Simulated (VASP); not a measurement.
Here is a VASP 6.6.1 calculation.

Contents of INCAR:

```
PREC = Accurate
ENCUT = 500
EDIFF = 1E-7
ISMEAR = 0
SIGMA = 0.2
LREAL = False
LASPH = True
NELM = 200
ALGO = Normal
ISIF = 3
LWAVE = False
LCHARG = False
GGA = PE
IBRION = 2
NSW = 36
EDIFFG = -0.08
GGA_COMPAT = False
NELMIN = 4
LMAXMIX = 6
```

Contents of KPOINTS:

```
regular mesh
0
Gamma
  4 4 3
```

File POSCAR:

```
Tb3YPb
1.0
    5.3601479800      0.0000000000      0.0000000000
   -2.6800739900      4.6420243200      0.0000000000
    0.0000000000      0.0000000000      5.9825699900
Tb Y Pb
3 1 1
Direct
    0.5000000000      0.0000000000      0.0000000000
    0.0000000000      0.5000000000      0.0000000000
    0.5000000000      0.5000000000      0.0000000000
    0.0000000000      0.0000000000      0.0000000000
    0.0000000000      0.0000000000      0.5000000000
```

Potentials or basis: VASP PAW PBE potentials, release 64 (Tb_3, Y_sv, Pb_d), 4f in core.

Run with:

```sh
$ cat potpaw_PBE.64/Tb_3/POTCAR potpaw_PBE.64/Y_sv/POTCAR potpaw_PBE.64/Pb_d/POTCAR > POTCAR
$ mpirun -np 1 vasp_std > vasp.out
```

(1) What does it give for the relaxed cell?

(2) Predict the space group after relaxing (to 0.1 Å).

(3) What does it give for the band gap on the k mesh?

(4) Predict the relaxed volume.

Answers

(1) a = 6.701 Å, b = 6.701 Å, c = 5.845 Å, α = 90.00°, β = 90.00°, γ = 120.00°.

(2) P6/mmm (No. 191).

(3) zero (bands 26 and 27 overlap by 0.59 eV).

(4) 45.45 Å³/atom.

Caveat: the volume moved by over 15 % at a fixed basis, so the end points are rough; spin-orbit coupling is left out, which moves the levels of the heavy elements; the 4f electrons are frozen in the core, so they carry no moment and show no levels.

Time and hardware: the PBE cell relaxation behind this (5 atoms in its input) took 4.1 min (wall time) on one MPI rank of Intel Xeon 6975P-C (Granite Rapids). The host was shared with other jobs, which can slow a run.
